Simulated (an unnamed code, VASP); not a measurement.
# One calculation of MoH3, two programs

File INCAR:

```
PREC = Accurate
ENCUT = 600
EDIFF = 1E-6
ISMEAR = 0
SIGMA = 0.1
LREAL = F
LASPH = T
NELM = 60
ALGO = Normal
ISIF = 3
LWAVE = F
LCHARG = F
GGA = PE
IBRION = 2
NSW = 90
EDIFFG = -0.04
```

File KPOINTS:

```
Automatic mesh
0
Gamma
  4 4 6
```

File POSCAR:

```
MoH3
1.0
    4.7824109500      0.0000000000      0.0000000000
    0.0000000000      4.7824109500      0.0000000000
    0.0000000000      0.0000000000      3.4061414300
H Mo
6 2
Direct
    0.7630860100      0.2630860100      0.0000000000
    0.2369139900      0.7369139900      0.0000000000
    0.2630860100      0.2369139900      0.0000000000
    0.7369139900      0.7630860100      0.0000000000
    0.5000000000      0.5000000000      0.5000000000
    0.0000000000      0.0000000000      0.5000000000
    0.0000000000      0.5000000000      0.5000000000
    0.5000000000      0.0000000000      0.5000000000
```

Input for the unnamed code:

```yaml
crystal:
  lattice:
    - [4.78241095, 0.0, 0.0]
    - [0.0, 4.78241095, 0.0]
    - [0.0, 0.0, 3.40614143]
  atoms:
    - { symbol: H, position: [0.76308601, 0.26308601, 0.0] }
    - { symbol: H, position: [0.23691399, 0.73691399, 0.0] }
    - { symbol: H, position: [0.26308601, 0.23691399, 0.0] }
    - { symbol: H, position: [0.73691399, 0.76308601, 0.0] }
    - { symbol: H, position: [0.5, 0.5, 0.5] }
    - { symbol: H, position: [0.0, 0.0, 0.5] }
    - { symbol: Mo, position: [0.0, 0.5, 0.5] }
    - { symbol: Mo, position: [0.5, 0.0, 0.5] }
basis:
  ecutwfc: 420
kpoints:
  mp_grid: { grid: [4, 4, 6] }
hamiltonian:
  xc: pbe
scf:
  occupations: { method: gaussian, width: 0.1 }
  lower_state_search: "off"
output:
  forces: true
  stress: true
  eigenvalues: true
relax:
  adjacent_minimum: "off"
  f_tol: 0.04
  max_steps: 70
  cell: { stress_tol: 0.4 }
```

Change from the starting cell: species swapped into the AlPt3 type (P4/mbm, No. 127).

Alike in both runs: task relaxation of cell and atoms; functional PBE; k mesh 4 × 4 × 6; occupations gaussian, width 0.1 eV; no spin polarisation.

|  | VASP | unnamed code |
| --- | --- | --- |
| version | VASP 6.6.1 | unnamed code |
| potentials or method | VASP PAW PBE potentials, release 64 (H, Mo_sv), cutoff 600 eV | scalar-relativistic, plane waves, PAW |
| valence electrons in the cell | 34 | 34 |

```csv
,VASP,unnamed code,unnamed code less VASP
"gap on the k mesh at the Fermi level, each at its own relaxed structure (eV)",none,none,-
relaxed volume (Å³/atom),6.15,6.14,-0.003
relaxed cell length with the largest relative difference (Å),2.953,2.936,-0.0178
```

A gap of «none» marks a metal or a gap that the smearing closes.

Noted on VASP's run: the volume moved by over 15 %.

Cost of the runs:

- unnamed code: 23 s of wall time on 1 thread of an Intel Xeon at 2.7 GHz, started by `dft run input.yaml --threads 1 --pin off --max-ram 2560MiB --backend cpu --events-out ev --progress --plain --runs-dir out`.

Each time is that of a single run on a host shared with other jobs, which can slow it. The unnamed code's time covers its whole relaxation, of 6 steps. The unnamed code was a development build. These times show the scale of the cost.
